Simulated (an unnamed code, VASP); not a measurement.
# Two plane-wave programs on Sr

```
Sr
1.0
    -2.32800    2.32800    2.32800
     2.32800   -2.32800    2.32800
     2.32800    2.32800   -2.32800
Sr
1
Direct
  0.00000 0.00000 0.00000
```

Change from the starting cell: strain -0.040 along x and y, -0.040 along z, atoms carried along.

Alike in both runs: task single point; functional PBEsol; k mesh 14 × 14 × 14; occupations gaussian, width 0.15 eV; no spin polarisation.

```csv
,VASP,unnamed code
version,VASP 6.6.1,unnamed code
potentials or method,"VASP PAW PBE potentials, release 64 (Sr_sv)","scalar-relativistic, plane waves, PAW"
plane-wave cutoff (eV),500,420
valence electrons in the cell,10,10
```

|  | VASP | unnamed code | unnamed code less VASP |
| --- | --- | --- | --- |
| gap on the k mesh at the Fermi level (eV) | none | none | - |
| pressure (GPa) | 0.2 | 0.2 | -0.01 |

VASP's potentials were made for PBE, not for PBEsol. A gap of «none» marks a metal or a gap that the smearing closes. The functional is the same, so the differences come from potentials, cutoffs and numerics.

Time and hardware:

|  | VASP | unnamed code |
| --- | --- | --- |
| wall time | not given | 4.1 s |
| run on | 1 core | 1 thread |
| processor | Intel Xeon 8481C | Arm Neoverse N1 |
| launch command | `mpirun -np 1 vasp_std > vasp.out` | `dft run input.yaml --threads 1 --pin off --max-ram 2560MiB --backend cpu --events-out ev --progress --plain --runs-dir out` |

Each run was timed once on a shared host, so it is rough. A run may also have computed things that aren't shown. The unnamed code was a development build. These times show the scale of the cost.
